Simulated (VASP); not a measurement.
# HgTe (P3_121) in VASP: a series of runs, part 2 of 2

VASP 6.6.1. Earlier steps stand in the parts before.

**5. Single point, PBE**

INCAR

```
SYSTEM = HgTe
PREC = Accurate ; ENCUT = 520
EDIFF = 1E-6 ; ISMEAR = 0
SIGMA = 0.02 ; LREAL = .FALSE.
LASPH = .TRUE. ; NELM = 80
ALGO = Normal ; ISIF = 2
LWAVE = .FALSE. ; LCHARG = .FALSE.
GGA = PE ; NBANDS = 36
```

KPOINTS

```
Automatic mesh
0
G
  3 3 1
  0 0 0
```

POSCAR

```
HgTe
1.0
    4.6554375016      0.0000000000      0.0000000000
   -2.3277187508      4.0317271421      0.0000000000
    0.0000000000      0.0000000000     10.4231886400
Hg Te
3 3
Direct
    0.3161415300      0.3161415300      0.0000000000
    0.0000000000      0.6838584700      0.6666666667
    0.6838584700      0.0000000000      0.3333333333
    0.4855709500      0.4855709500      0.5000000000
    0.0000000000      0.5144290500      0.1666666667
    0.5144290500      0.0000000000      0.8333333333
```

Potentials or basis: VASP PAW PBE potentials, release 64 (Hg, Te).

Launch:

```console
> cat potpaw_PBE.64/Hg/POTCAR potpaw_PBE.64/Te/POTCAR > POTCAR
> mpirun -np 1 vasp_std > vasp.out
```

OUTCAR:

```text
SYSTEM = HgTe
   PREC = Accurate
   ENCUT = 520
   EDIFF = 1E-6
   ISMEAR = 0
   LREAL = .FALSE.
   LASPH = .TRUE.
   NELM = 80
   ISIF = 2
   GGA = PE

 ion  position               nearest neighbor table
   1  0.316  0.316  0.000-   6 2.72   5 2.72   6 3.33   5 3.33   5 3.69   6 3.69
   2  0.000  0.684  0.667-   6 2.72   4 2.72   6 3.33   4 3.33   6 3.69   4 3.69
   3  0.684  0.000  0.333-   5 2.72   4 2.72   5 3.33   4 3.33   5 3.69   4 3.69
   4  0.486  0.486  0.500-   3 2.72   2 2.72   3 3.33   2 3.33   2 3.69   3 3.69
   5  0.000  0.514  0.167-   3 2.72   1 2.72   3 3.33   1 3.33   3 3.69   1 3.69
   6  0.514  0.000  0.833-   2 2.72   1 2.72   2 3.33   1 3.33   2 3.69   1 3.69

  LATTYP: Found a hexagonal cell.
 ALAT       =     4.6554375016
 C/A-ratio  =     2.2389278422

  Lattice vectors:

 A1 = (   4.6554375016,   0.0000000000,   0.0000000000)
 A2 = (  -2.3277187508,   4.0317271421,   0.0000000000)
 A3 = (   0.0000000000,   0.0000000000,  10.4231886400)

Analysis of symmetry for initial positions (statically):
=====================================================================
 Subroutine PRICEL returns:
 Original cell was already a primitive cell.

[... 163 lines left out ...]
 Fermi energy:         3.2201979519

 k-point     1 :       0.0000    0.0000    0.0000
  band No.  band energies     occupation
      1      -8.5930      2.00000
      2      -7.7438      2.00000
      3      -7.7438      2.00000
      4      -4.0322      2.00000
      5      -4.0322      2.00000
      6      -3.7679      2.00000
[... 106 lines left out ...]
     35       8.5664      0.00000
     36       8.9236      0.00000

------------------------ aborting loop because EDIFF is reached ----------------------------------------

  FORCE on cell =-STRESS in cart. coord.  units (eV):
  Direction    XX          YY          ZZ          XY          YZ          ZX
  --------------------------------------------------------------------------------------
  -------------------------------------------------------------------------------------
  Total        2.4265932      2.4265932      1.4754300      0.0000000      0.0000000      0.0000000
  in kB       19.8726292     19.8726292     12.0830610      0.0000000      0.0000000      0.0000000
  external PRESSURE =      17.2761065 kB  Pullay stress =       0.0000000 kB

 VOLUME and BASIS-vectors are now :
 -----------------------------------------------------------------------------
  energy-cutoff  :      520.00
  volume of cell :      195.64
      direct lattice vectors                 reciprocal lattice vectors
     4.655437502  0.000000000  0.000000000     0.214802583  0.124016329  0.000000000
    -2.327718751  4.031727142  0.000000000     0.000000000  0.248032658  0.000000000
     0.000000000  0.000000000 10.423188640     0.000000000  0.000000000  0.095939931

 POSITION                                       TOTAL-FORCE (eV/Angst)
 -----------------------------------------------------------------------------------
      0.73589      1.27460      0.00000         0.004730      0.008193     -0.000000
     -1.59183      2.75713      6.94879         0.004730     -0.008193     -0.000000
      3.18366      0.00000      3.47440        -0.009460      0.000000      0.000000
      1.13027      1.95769      5.21159        -0.077567     -0.134351     -0.000000
     -1.19745      2.07404      1.73720        -0.077567      0.134351     -0.000000
      2.39489      0.00000      8.68599         0.155135      0.000000     -0.000000
 -----------------------------------------------------------------------------------
    total drift:                                0.000002      0.000003      0.000000

  FREE ENERGIE OF THE ION-ELECTRON SYSTEM (eV)
  ---------------------------------------------------
  free  energy   TOTEN  =       -10.3224236339 eV

  energy  without entropy=      -10.3224236339  energy(sigma->0) =      -10.32242363
```

stdout:

```text
POSCAR found type information on POSCAR HgTe
 POSCAR found :  2 types and       6 ions
 scaLAPACK will be used
 LDA part: xc-table for (Slater+PW92), standard interpolation
 POSCAR, INCAR and KPOINTS ok, starting setup
 FFT: planning ... GRIDC
 FFT: planning ... GRID_SOFT
 FFT: planning ... GRID
 WAVECAR not read
 entering main loop
```

It took 48 s on 1 thread of Intel Xeon 8259CL, shared host; peak memory 0.3 GiB.

What came out:

- Free energy: -10.3224 eV
- Pressure: 1.7 GPa
- Largest force: 0.155 eV/Å
- Band gap on the k mesh: 0.79 eV

Forces in eV/Å, atoms in the order of the input:
```
Hg   0.005  0.008  0.000
Hg   0.005 -0.008  0.000
Hg  -0.009  0.000  0.000
Te  -0.078 -0.134  0.000
Te  -0.078  0.134  0.000
Te   0.155  0.000  0.000
```

Stress tensor (GPa, compression positive):
```
1.99 0.00 0.00
0.00 1.99 0.00
0.00 0.00 1.21
```

Levels at points of the mesh, in eV from the valence-band top:
| k point | band 24 | band 25 | band 26 | band 27 | band 28 | band 29 | band 30 | band 31 |
| --- | --- | --- | --- | --- | --- | --- | --- | --- |
| (0.00, 0.00, 0.00) | -1.05 | -0.01 | 0.00 | 0.00 | 0.79 | 2.35 | 2.35 | 3.27 |

Caveat: the k points lie up to 0.60 Å⁻¹ apart; spin-orbit coupling is left out, which moves the levels of the heavy elements; an odd mesh through Γ misses points on the zone boundary, where band edges can lie.

**6. Single point, PBE**

INCAR

```
SYSTEM = HgTe
ALGO = Normal
EDIFF = 1E-6
ENCUT = 520
GGA = PE
ISIF = 2
ISMEAR = 0
LASPH = .TRUE.
LCHARG = .TRUE.
LELF = .TRUE.
LREAL = .FALSE.
LVHAR = .TRUE.
LWAVE = .FALSE.
NBANDS = 36
NELM = 80
PREC = Accurate
SIGMA = 0.02
```

KPOINTS

```
k-points
0
G
  3 3 2
  0 0 0
```

POSCAR is that of step 5.

Potentials or basis: VASP PAW PBE potentials, release 64 (Hg, Te).

Launch:

```console
> cat potpaw_PBE.64/Hg/POTCAR potpaw_PBE.64/Te/POTCAR > POTCAR
> mpirun -np 1 vasp_std > vasp.out
```

Run time: 93 s. Hardware: 1 thread of Intel Xeon 8259CL, shared host; peak memory 0.31 GiB.

The run converged. Its results:

| Quantity | Value |
| --- | --- |
| Free energy | -10.4385 eV |
| Pressure | 1.4 GPa |
| Largest force | 0.176 eV/Å |
| Band gap on the k mesh | 0.62 eV (least direct gap 0.80 eV) |

Forces in eV/Å, atoms in the order of the input:
```
Hg   0.006  0.011  0.000
Hg   0.006 -0.011  0.000
Hg  -0.012  0.000  0.000
Te  -0.088 -0.153  0.000
Te  -0.088  0.153  0.000
Te   0.176  0.000  0.000
```

Stress tensor (GPa, compression positive):
```
1.78 0.00 0.00
0.00 1.78 0.00
0.00 0.00 0.76
```

Levels at points of the mesh, in eV from the valence-band top:
```csv
k point,band 25,band 26,band 27,band 28,band 29,band 30
"(0.00, 0.00, 0.00)",-0.20,-0.18,-0.18,0.62,2.18,2.18
"(0.00, 0.00, 0.50)",-0.28,-0.28,0.00,1.45,1.45,2.14
```

Caveat: the k points lie up to 0.52 Å⁻¹ apart; spin-orbit coupling is left out, which moves the levels of the heavy elements; an odd mesh through Γ misses points on the zone boundary, where band edges can lie.

**7. Single point, PBE**

INCAR

```
SYSTEM = HgTe
PREC = Accurate ; ENCUT = 520
EDIFF = 1E-6 ; ISMEAR = 0
SIGMA = 0.02 ; LREAL = .FALSE.
LASPH = .TRUE. ; NELM = 60
ALGO = Normal ; ISIF = 2
LWAVE = .FALSE. ; LCHARG = .FALSE.
GGA = PE ; NBANDS = 36
```

KPOINTS

```
Automatic mesh
0
G
  6 6 2
  0 0 0
```

POSCAR is that of step 6.

Potentials or basis: VASP PAW PBE potentials, release 64 (Hg, Te).

Launch:

```console
> cat potpaw_PBE.64/Hg/POTCAR potpaw_PBE.64/Te/POTCAR > POTCAR
> mpirun -np 1 vasp_std > vasp.out
```

OUTCAR:

```text
SYSTEM = HgTe
   PREC = Accurate
   ENCUT = 520
   EDIFF = 1E-6
   ISMEAR = 0
   LREAL = .FALSE.
   LASPH = .TRUE.
   NELM = 60
   ISIF = 2
   GGA = PE

 ion  position               nearest neighbor table
   1  0.316  0.316  0.000-   6 2.72   5 2.72   6 3.33   5 3.33   5 3.69   6 3.69
   2  0.000  0.684  0.667-   6 2.72   4 2.72   6 3.33   4 3.33   6 3.69   4 3.69
   3  0.684  0.000  0.333-   5 2.72   4 2.72   5 3.33   4 3.33   5 3.69   4 3.69
   4  0.486  0.486  0.500-   3 2.72   2 2.72   3 3.33   2 3.33   2 3.69   3 3.69
   5  0.000  0.514  0.167-   3 2.72   1 2.72   3 3.33   1 3.33   3 3.69   1 3.69
   6  0.514  0.000  0.833-   2 2.72   1 2.72   2 3.33   1 3.33   2 3.69   1 3.69

  LATTYP: Found a hexagonal cell.
 ALAT       =     4.6554375016
 C/A-ratio  =     2.2389278422

  Lattice vectors:

 A1 = (   4.6554375016,   0.0000000000,   0.0000000000)
 A2 = (  -2.3277187508,   4.0317271421,   0.0000000000)
 A3 = (   0.0000000000,   0.0000000000,  10.4231886400)

Analysis of symmetry for initial positions (statically):
=====================================================================
 Subroutine PRICEL returns:
 Original cell was already a primitive cell.

[... 174 lines left out ...]
 Fermi energy:         3.3839604810

 k-point     1 :       0.0000    0.0000    0.0000
  band No.  band energies     occupation
      1      -8.6227      2.00000
      2      -7.7773      2.00000
      3      -7.7773      2.00000
      4      -4.0334      2.00000
      5      -4.0334      2.00000
      6      -3.7649      2.00000
[... 535 lines left out ...]
     35       9.1710      0.00000
     36       9.1710      0.00000

------------------------ aborting loop because EDIFF is reached ----------------------------------------

  FORCE on cell =-STRESS in cart. coord.  units (eV):
  Direction    XX          YY          ZZ          XY          YZ          ZX
  --------------------------------------------------------------------------------------
  -------------------------------------------------------------------------------------
  Total        1.4806310      1.4806310      1.4060020      0.0000000      0.0000000      0.0000000
  in kB       12.1256547     12.1256547     11.5144793      0.0000000      0.0000000      0.0000000
  external PRESSURE =      11.9219296 kB  Pullay stress =       0.0000000 kB

 VOLUME and BASIS-vectors are now :
 -----------------------------------------------------------------------------
  energy-cutoff  :      520.00
  volume of cell :      195.64
      direct lattice vectors                 reciprocal lattice vectors
     4.655437502  0.000000000  0.000000000     0.214802583  0.124016329  0.000000000
    -2.327718751  4.031727142  0.000000000     0.000000000  0.248032658  0.000000000
     0.000000000  0.000000000 10.423188640     0.000000000  0.000000000  0.095939931

 POSITION                                       TOTAL-FORCE (eV/Angst)
 -----------------------------------------------------------------------------------
      0.73589      1.27460      0.00000         0.009984      0.017293     -0.000000
     -1.59183      2.75713      6.94879         0.009984     -0.017293     -0.000000
      3.18366      0.00000      3.47440        -0.019968      0.000000      0.000000
      1.13027      1.95769      5.21159        -0.086567     -0.149938     -0.000000
     -1.19745      2.07404      1.73720        -0.086567      0.149938     -0.000000
      2.39489      0.00000      8.68599         0.173134     -0.000000     -0.000000
 -----------------------------------------------------------------------------------
    total drift:                                0.000002      0.000003      0.000000

  FREE ENERGIE OF THE ION-ELECTRON SYSTEM (eV)
  ---------------------------------------------------
  free  energy   TOTEN  =       -10.5601685654 eV

  energy  without entropy=      -10.5601685654  energy(sigma->0) =      -10.56016857
```

OSZICAR:

```text
N       E                     dE             d eps       ncg     rms          rms(c)
DAV:   1     0.352833250574E+03    0.35283E+03   -0.23550E+04  1008   0.131E+03
DAV:   2     0.953556233226E+01   -0.34330E+03   -0.33102E+03  1100   0.299E+02
DAV:   3    -0.109966669927E+02   -0.20532E+02   -0.20367E+02  1176   0.713E+01
DAV:   4    -0.112891821975E+02   -0.29252E+00   -0.29218E+00  1212   0.756E+00
DAV:   5    -0.112925965863E+02   -0.34144E-02   -0.34143E-02  1084   0.882E-01    0.116E+01
DAV:   6    -0.105826011808E+02    0.71000E+00   -0.18077E+00  1088   0.109E+01    0.939E+00
DAV:   7    -0.105649391235E+02    0.17662E-01   -0.53167E-01  1076   0.306E+00    0.316E+00
DAV:   8    -0.105602159150E+02    0.47232E-02   -0.56287E-02  1076   0.182E+00    0.968E-01
DAV:   9    -0.105603608602E+02   -0.14495E-03   -0.70373E-03  1108   0.645E-01    0.232E-01
DAV:  10    -0.105601487315E+02    0.21213E-03   -0.76010E-04  1064   0.232E-01    0.968E-02
DAV:  11    -0.105601892808E+02   -0.40549E-04   -0.53578E-04  1088   0.149E-01    0.892E-02
DAV:  12    -0.105601699967E+02    0.19284E-04   -0.76929E-05  1056   0.652E-02    0.525E-02
DAV:  13    -0.105601681612E+02    0.18355E-05   -0.11387E-05  1072   0.143E-02    0.133E-02
DAV:  14    -0.105601685654E+02   -0.40418E-06   -0.27403E-06   808   0.882E-03
   1 F= -.10560169E+02 E0= -.10560169E+02  d E =-.256767E-24
```

Wall time 2.8 min (1 thread of Intel Xeon 8259CL, shared host); peak memory 0.35 GiB.

Results:

```
Free energy            : -10.5602 eV
Pressure               : 1.2 GPa
Largest force          : 0.173 eV/Å
Band gap on the k mesh : 0.63 eV (least direct gap 0.81 eV)
```

Forces on the atoms (eV/Å):
```
Hg   0.010  0.017  0.000
Hg   0.010 -0.017  0.000
Hg  -0.020  0.000  0.000
Te  -0.087 -0.150  0.000
Te  -0.087  0.150  0.000
Te   0.173  0.000  0.000
```

Caveat: spin-orbit coupling is left out, which moves the levels of the heavy elements.

**8. The runs side by side**

```csv
k mesh,gap on the mesh (eV),pressure (GPa),largest force (eV/Å)
6 × 6 × 4,0.63,1.2,0.18
1 × 1 × 1,-,18.5,0.55
3 × 3 × 1,0.79,1.7,0.16
3 × 3 × 2,0.62,1.4,0.18
6 × 6 × 2,0.63,1.2,0.17
```

Alike in all rows: task single point; level PBE; potentials or basis VASP PAW PBE potentials, release 64 (Hg, Te); no spin polarisation; cell as given; cutoff (eV) 520; smearing gaussian 0.02 eV.

Caveats: some runs use coarse meshes; spin-orbit coupling is left out, which moves the levels of the heavy elements; an odd mesh through Γ misses points on the zone boundary, where band edges can lie (at least some runs).

Total energies depend on the potentials used, so only differences within one code and one set of settings carry meaning.
